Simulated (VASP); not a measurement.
# V (Im-3m) in VASP: single point with LDA

Aim: the single point of V with LDA.

Everything below comes from runs of VASP 6.6.1. Logs are shortened: lines on timing, memory, paths and dates and some standing lists are left out, and cuts for length are marked.

### 1 The cell of the first run

It takes space group Im-3m (No. 229, cubic). Conventional cell: a = 2.927 Å, b = 2.927 Å, c = 2.927 Å, α = 90.00°, β = 90.00°, γ = 90.00°. Within 3.3 Å of V (site symmetry m-3m) lie 14 V at 2.54 to 2.93 Å.

### 2 Single point, LDA, non-collinear spin, zero start, spin-orbit coupling

The input, INCAR:

```
PREC = Accurate ; ENCUT = 500
EDIFF = 1E-6 ; ISMEAR = -1
SIGMA = 0.1 ; LREAL = F
LASPH = T ; NELM = 200
ALGO = Normal ; ISIF = 2
LWAVE = F ; LCHARG = F
MAGMOM = 0 0 0 ; LORBIT = 11
LSORBIT = T ; GGA_COMPAT = F
LORBMOM = T ; LMAXMIX = 4
NBANDS = 24
```

The input, KPOINTS:

```
Automatic mesh
0
Gamma
  15 15 15
```

The input, POSCAR:

```
V
1.0
   -1.4636513663      1.4636513663      1.4636513663
    1.4636513663     -1.4636513663      1.4636513663
    1.4636513663      1.4636513663     -1.4636513663
V
1
Direct
    0.0000000000      0.0000000000      0.0000000000
```

Potentials or basis: VASP PAW LDA potentials, release 64 (V_sv).

Command:

```sh
> cat potpaw_LDA.64/V_sv/POTCAR > POTCAR
> mpirun -np 1 vasp_ncl > vasp.out
```

OUTCAR:

```text
PREC = Accurate
   ENCUT = 500
   EDIFF = 1E-6
   ISMEAR = -1
   LREAL = F
   LASPH = T
   NELM = 200
   ISIF = 2
   LORBIT = 11
   LSORBIT = T

 ion  position               nearest neighbor table
   1  0.000  0.000  0.000-

  LATTYP: Found a body centered cubic cell.
 ALAT       =     2.9273027326

  Lattice vectors:

 A1 = (  -1.4636513663,   1.4636513663,   1.4636513663)
 A2 = (   1.4636513663,  -1.4636513663,   1.4636513663)
 A3 = (   1.4636513663,   1.4636513663,  -1.4636513663)

Analysis of symmetry for initial positions (statically):
=====================================================================
 Subroutine PRICEL returns:
 Original cell was already a primitive cell.

 Routine SETGRP: Setting up the symmetry group for a
 body centered cubic supercell.

 Subroutine GETGRP returns: Found 48 space group operations
 (whereof 48 operations were pure point group operations)
 out of a pool of 48 trial point group operations.

The static configuration has the point symmetry O_h .

Analysis of symmetry for dynamics (positions and initial velocities):
=====================================================================
 Subroutine PRICEL returns:
 Original cell was already a primitive cell.

 Routine SETGRP: Setting up the symmetry group for a
 body centered cubic supercell.

 Subroutine GETGRP returns: Found 48 space group operations
 (whereof 48 operations were pure point group operations)
 out of a pool of 48 trial point group operations.

The dynamic configuration has the point symmetry O_h .

Analysis of structural, dynamic, and magnetic symmetry:
=====================================================================
 Subroutine PRICEL returns:
 Original cell was already a primitive cell.

 Routine SETGRP: Setting up the symmetry group for a
 body centered cubic supercell.

 Subroutine GETGRP returns: Found 48 space group operations
 (whereof 48 operations were pure point group operations)
 out of a pool of 48 trial point group operations.

The overall configuration has the point symmetry O_h .

 Subroutine INISYM returns: Found 48 space group operations
 (whereof 48 operations are pure point group operations),
 and found     1 'primitive' translations

----------------------------------------------------------------------------------------

                                     Primitive cell

  volume of cell :      12.5422

  direct lattice vectors                    reciprocal lattice vectors
    -1.463651366  1.463651366  1.463651366     0.000000000  0.341611405  0.341611405
     1.463651366 -1.463651366  1.463651366     0.341611405  0.000000000  0.341611405
     1.463651366  1.463651366 -1.463651366     0.341611405  0.341611405  0.000000000

  length of vectors
     2.535118531  2.535118531  2.535118531     0.483111482  0.483111482  0.483111482

  position of ions in fractional coordinates (direct lattice)
     0.000000000  0.000000000  0.000000000

  ion indices of the primitive-cell ions
   primitive index   ion index
                 1           1

----------------------------------------------------------------------------------------

 KPOINTS: Automatic mesh

Automatic generation of k-mesh.
 Grid dimensions read from file:
 generate k-points for:   15   15   15

 Generating k-lattice:

  Cartesian coordinates                     Fractional coordinates (reciprocal lattice)
     0.000000000  0.022774094  0.022774094     0.066666667  0.000000000  0.000000000
     0.022774094  0.000000000  0.022774094     0.000000000  0.066666667  0.000000000
     0.022774094  0.022774094  0.000000000     0.000000000  0.000000000  0.066666667

  Length of vectors
     0.032207432  0.032207432  0.032207432

  Shift w.r.t. Gamma in fractional coordinates (k-lattice)
     0.000000000  0.000000000  0.000000000

 Subroutine IBZKPT returns following result:
 ===========================================

 Found    120 irreducible k-points:

 Following reciprocal coordinates:
            Coordinates               Weight
  0.000000  0.000000  0.000000      1.000000
  0.066667  0.000000  0.000000     12.000000
  0.133333  0.000000  0.000000     12.000000
  0.200000  0.000000  0.000000     12.000000
  0.266667  0.000000  0.000000     12.000000
  0.333333  0.000000  0.000000     12.000000
[... 16 lines left out ...]
  0.333333  0.200000  0.000000     48.000000
  0.400000  0.200000  0.000000     24.000000
 [... further k-points ...]
   k-points           NKPTS =    120   k-points in BZ     NKDIM =    120   number of bands    NBANDS=     24
   number of dos      NEDOS =    301   number of ions     NIONS =      1
   total plane-waves  NPLWV =   5832
   dimension x,y,z NGX =    18 NGY =   18 NGZ =   18
   dimension x,y,z NGXF=    36 NGYF=   36 NGZF=   36
   ions per type =               1
   NGX,Y,Z   is equivalent  to a cutoff of  11.80, 11.80, 11.80 a.u.
   NGXF,Y,Z  is equivalent  to a cutoff of  23.61, 23.61, 23.61 a.u.
 SYSTEM =  unknown system
   PREC   = accura    normal or accurate (medium, high low for compatibility)
   ISTART =      0    job   : 0-new  1-cont  2-samecut
   ICHARG =      2    charge: 1-file 2-atom 10-const
   ISPIN  =      1    spin polarized calculation?
   LNONCOLLINEAR =      T non collinear calculations
   LSORBIT =      T    spin-orbit coupling
   LASPH  =      T    aspherical Exc in radial PAW
   ENCUT  =  500.0 eV  36.75 Ry    6.06 a.u.   4.62  4.62  4.62*2*pi/ulx,y,z
   NELM   =    200;   NELMIN=  2; NELMDL= -5     # of ELM steps
   EDIFF  = 0.1E-05   stopping-criterion for ELM
   LREAL  =      F    real-space projection
   EDIFFG = 0.1E-04   stopping-criterion for IOM
   NSW    =      0    number of steps for IOM
   IBRION =     -1    ionic relax: 0-MD 1-quasi-New 2-CG
   NFREE  =      0    steps in history (QN), initial steepest desc. (CG)
   ISIF   =      2    stress and relaxation
   ISYM   =      2    0-nonsym 1-usesym 2-fastsym
   POTIM  = 0.5000    time-step for ionic-motion
   TEBEG  =    0.0;   TEEND  =   0.0 temperature during run
   PSTRESS=    0.0 pullay stress
   NELECT =      13.0000    total number of electrons
   NUPDOWN=      -1.0000    fix difference up-down
   EMIN   =  10.00;   EMAX   =-10.00  energy-range for DOS
   EFERMI =   0.00;   METHOD = LEGACY
   ISMEAR =    -1;   SIGMA  =   0.10  broadening in eV -4-tet -1-fermi 0-gaus
   EFERMI_NEDOS =   21; number of points for ismear=-14 and -15
   IALGO  =     38    algorithm
   IMIX   =      4    mixing-type and parameters
     AMIX     =   0.40;   BMIX     =  1.00
     AMIX_MAG =   1.60;   BMIX_MAG =  1.00
  volume/ion in A,a.u.               =      12.54        84.64
  Fermi-wavevector in a.u.,A,eV,Ry     =   1.656781  3.130861 37.346926  2.744922
  Thomas-Fermi vector in A             =   2.744646
   LORBIT       =     11    0 simple, 1 ext, 2 COOP (PROOUT), +10 PAW based schemes
   GGA     = CA    functional components
   LHFCALC =     F    Hartree Fock is set to
   AEXX    =    0.0000 exact exchange contribution
   IVDW    =     0    specifies the selected vdW correction
   LEPSILON=     F    determine dielectric tensor
   LRPA    =     F    only Hartree local field effects (RPA)
  energy-cutoff  :      500.00
  volume of cell :       12.54
 maximum number of plane-waves:       666
   NGX =  9   NGY =  9   NGZ =  9

 number of electron      13.0000000 magnetization       0.0000000      0.0000000      0.0000000

 number of electron      13.0000013 magnetization       0.0000000     -0.0000000     -0.0000000

 number of electron      13.0000013 magnetization      -0.0000000      0.0000000      0.0000000

 Free energy of the ion-electron system (eV)
  ---------------------------------------------------
  ext. energy  EPLUGINS =         0.00000000
  ---------------------------------------------------
  free energy    TOTEN  =        -9.98597623 eV

  energy without entropy =       -9.93513538  energy(sigma->0) =       -9.96055581

 E-fermi :  10.4295     XC(G=0): -13.6230

 val. band max:       10.4253862237   @ k =   0.4000   0.2000   0.0000
 cond. band min:      10.4339713395   @ k =  -0.3333   0.3333   0.0667
 fundamental gap:      0.0085851159
 Fermi energy:        10.4295384426

 k-point     1 :       0.0000    0.0000    0.0000
  band No.  band energies     occupation
      1     -52.4798      1.00000
      2     -52.4798      1.00000
      3     -26.6173      1.00000
      4     -26.6173      1.00000
      5     -25.7667      1.00000
      6     -25.7667      1.00000
[... 16 lines left out ...]
     23      31.5006      0.00000
     24      31.5006      0.00000

 k-point     2 :       0.0667    0.0000    0.0000
  band No.  band energies     occupation
      1     -52.4681      1.00000
      2     -52.4681      1.00000
      3     -26.6398      1.00000
      4     -26.6398      1.00000
      5     -25.8056      1.00000
      6     -25.8056      1.00000
[... 16 lines left out ...]
     23      31.4914      0.00000
     24      31.4914      0.00000

 k-point     3 :       0.1333    0.0000    0.0000
  band No.  band energies     occupation
      1     -52.4350      1.00000
      2     -52.4350      1.00000
      3     -26.7093      1.00000
      4     -26.7093      1.00000
      5     -25.9094      1.00000
      6     -25.9094      1.00000
[... 16 lines left out ...]
     23      31.2730      0.00000
     24      31.2730      0.00000
[... 514 lines left out ...]
 k-point    23 :       0.3333    0.2000    0.0000
  band No.  band energies     occupation
      1     -52.1925      1.00000
      2     -52.1925      1.00000
      3     -27.2809      1.00000
      4     -27.2809      1.00000
      5     -26.4717      1.00000
      6     -26.4717      1.00000
[... 16 lines left out ...]
     23      24.8814      0.00000
     24      24.8814      0.00000

 k-point    24 :       0.4000    0.2000    0.0000
  band No.  band energies     occupation
      1     -52.1827      1.00000
      2     -52.1827      1.00000
      3     -27.2999      1.00000
      4     -27.2999      1.00000
      5     -26.4978      1.00000
      6     -26.4978      1.00000
[... 16 lines left out ...]
     23      24.6647      0.00000
     24      24.6647      0.00000

 [... further k-points ...]

------------------------ aborting loop because EDIFF is reached ----------------------------------------

  FORCE on cell =-STRESS in cart. coord.  units (eV):
  Direction    XX          YY          ZZ          XY          YZ          ZX
  --------------------------------------------------------------------------------------
  -------------------------------------------------------------------------------------
  Total        0.0331813      0.0331813      0.0331813      0.0000000     -0.0000000      0.0000000
  in kB        4.2386816      4.2386816      4.2386816      0.0000000     -0.0000000      0.0000000
  external PRESSURE =       4.2386816 kB  Pullay stress =       0.0000000 kB

 VOLUME and BASIS-vectors are now :
 -----------------------------------------------------------------------------
  energy-cutoff  :      500.00
  volume of cell :       12.54
      direct lattice vectors                 reciprocal lattice vectors
    -1.463651366  1.463651366  1.463651366     0.000000000  0.341611405  0.341611405
     1.463651366 -1.463651366  1.463651366     0.341611405  0.000000000  0.341611405
     1.463651366  1.463651366 -1.463651366     0.341611405  0.341611405  0.000000000

 POSITION                                       TOTAL-FORCE (eV/Angst)
 -----------------------------------------------------------------------------------
      0.00000      0.00000      0.00000         0.000000     -0.000000      0.000000
 -----------------------------------------------------------------------------------
    total drift:                                0.000000      0.000000      0.000000

  FREE ENERGIE OF THE ION-ELECTRON SYSTEM (eV)
  ---------------------------------------------------
  free  energy   TOTEN  =        -9.9859762305 eV

  energy  without entropy=       -9.9351353830  energy(sigma->0) =       -9.96055581

 orbital moment (x)

 # of ion     p       d       tot
 ----------------------------------------
  1         0.000  -0.000  -0.000
 ----------------------------------------
            0.000  -0.000  -0.000

 orbital moment (y)

 # of ion     p       d       tot
 ----------------------------------------
  1         0.000   0.000   0.000
 ----------------------------------------
            0.000   0.000   0.000

 orbital moment (z)

 # of ion     p       d       tot
 ----------------------------------------
  1         0.000   0.000   0.000
 ----------------------------------------
            0.000   0.000   0.000

 Spin-Orbit-Coupling matrix elements

 Ion:    1  E_soc:     -0.0179666
 l=   1
     0.0000000    -0.0026950    -0.0026950
    -0.0026950     0.0000000    -0.0026950
    -0.0026950    -0.0026950     0.0000000
 l=   2
     0.0000000    -0.0000794     0.0000000    -0.0000794    -0.0002201
    -0.0000794     0.0000000    -0.0001651    -0.0000794    -0.0000550
     0.0000000    -0.0001651     0.0000000    -0.0001651     0.0000000
    -0.0000794    -0.0000794    -0.0001651     0.0000000    -0.0000550
    -0.0002201    -0.0000550     0.0000000    -0.0000550     0.0000000
 l=   3
     0.0000000     0.0000000     0.0000000     0.0000000     0.0000000     0.0000000     0.0000000
     0.0000000     0.0000000     0.0000000     0.0000000     0.0000000     0.0000000     0.0000000
     0.0000000     0.0000000     0.0000000     0.0000000     0.0000000     0.0000000     0.0000000
     0.0000000     0.0000000     0.0000000     0.0000000     0.0000000     0.0000000     0.0000000
     0.0000000     0.0000000     0.0000000     0.0000000     0.0000000     0.0000000     0.0000000
     0.0000000     0.0000000     0.0000000     0.0000000     0.0000000     0.0000000     0.0000000
     0.0000000     0.0000000     0.0000000     0.0000000     0.0000000     0.0000000     0.0000000

 total charge

# of ion       s       p       d       tot
------------------------------------------
    1        2.366   6.240   3.203  11.809

 magnetization (x)

# of ion       s       p       d       tot
------------------------------------------
    1        0.000  -0.000   0.000  -0.000

 magnetization (y)

# of ion       s       p       d       tot
------------------------------------------
    1        0.000   0.000  -0.000  -0.000

 magnetization (z)

# of ion       s       p       d       tot
------------------------------------------
    1        0.000  -0.000   0.000  -0.000
```

Wall time 46 s (1 thread of Intel Xeon 8481C, shared host); peak memory 0.16 GiB.

Results:

* Free energy: -9.9860 eV
* Pressure: 0.4 GPa
* Net moment: 0.00 μB per cell
* Valence electrons inside the program's atomic spheres: V 11.81

Moments on the atoms (μB; x, y, z):
```
V   0.00 0.00 0.00
```
